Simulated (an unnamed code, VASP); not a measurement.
**CsI: VASP beside the unnamed code**

Contents of INCAR:

```
PREC = Accurate
ENCUT = 520
EDIFF = 1E-6
ISMEAR = 0
SIGMA = 0.05
LREAL = False
LASPH = True
NELM = 100
ALGO = Normal
ISIF = 2
LWAVE = False
LCHARG = True
LELF = True
LVHAR = True
NBANDS = 24
```

File KPOINTS:

```
regular mesh
0
Gamma
  4 4 4
```

Contents of POSCAR:

```
CsI
1.0
    5.4149114922      0.0000000000      0.0000000000
    0.0000000000      7.6763922732      0.0000000000
    0.0000000000      0.0000000000      5.4913686400
Cs I
2 2
Direct
    0.0000000000      0.0000000000      0.2418158700
    0.5000000000      0.5000000000      0.7581841300
    0.0000000000      0.5000000000      0.2623462500
    0.5000000000      0.0000000000      0.7376537500
```

Input for the unnamed code:

```yaml
crystal:
  lattice:
    - [5.4149114922, 0.0, 0.0]
    - [0.0, 7.6763922732, 0.0]
    - [0.0, 0.0, 5.49136864]
  atoms:
    - { symbol: Cs, position: [0.0, 0.0, 0.24181587] }
    - { symbol: Cs, position: [0.5, 0.5, 0.75818413] }
    - { symbol: I, position: [0.0, 0.5, 0.26234625] }
    - { symbol: I, position: [0.5, 0.0, 0.73765375] }
basis:
  ecutwfc: 420
kpoints:
  mp_grid: { grid: [4, 4, 4] }
hamiltonian:
  xc: lda
scf:
  occupations: { method: gaussian, width: 0.05 }
output:
  forces: true
  stress: true
  eigenvalues: true
```

Change from the starting cell: strain -0.0200 x Voigt [1, 1, 0, 0, 0, 0], atoms carried along.

Alike in both runs: task single point; functional LDA; k mesh 4 × 4 × 4; occupations gaussian, width 0.05 eV; no spin polarisation.

|  | VASP | unnamed code |
| --- | --- | --- |
| version | VASP 6.6.1 | unnamed code |
| potentials or method | VASP PAW LDA potentials, release 64 (Cs_sv, I), cutoff 520 eV | scalar-relativistic, plane waves, PAW |
| valence electrons in the cell | 32 | 52 |

The unnamed code gave:

| Quantity | Value |
| --- | --- |
| gap on the k mesh at the Fermi level (eV) | 3.61 |
| least direct gap on the mesh (eV) | 3.61 |
| pressure (GPa) | -1.0 |
| traceless stress, the component that is largest in VASP (GPa) | -0.07 |
| rms of the force components (eV/Å) | 0.011 |

Q: What did VASP give for the same quantities?

A: gap on the k mesh at the Fermi level (eV): 3.62; least direct gap on the mesh (eV): 3.62; pressure (GPa): -1.0; traceless stress, the component that is largest in VASP (GPa): -0.07; rms of the force components (eV/Å): 0.011.

LDA's correlation is that of Perdew and Zunger in VASP and of Perdew and Wang (1992) in the unnamed code. Atom by atom the forces differ by 0.000 eV/Å (rms over components). VASP's potentials hold 32 valence electrons a cell and the unnamed code's 52, so a difference there can come from the potentials and not from the codes.

Spin-orbit coupling is off throughout.

How long it took:

- unnamed code: 5.7 s of wall time on 1 thread (processor not recorded), started by `dft run input.yaml --threads 1 --pin off --max-ram 1228MiB --backend cpu --events-out ev --progress --plain --runs-dir out`.

Each run was timed once on a host shared with other jobs, which can slow it. A run may also have computed things that aren't shown. The unnamed code was a development build.
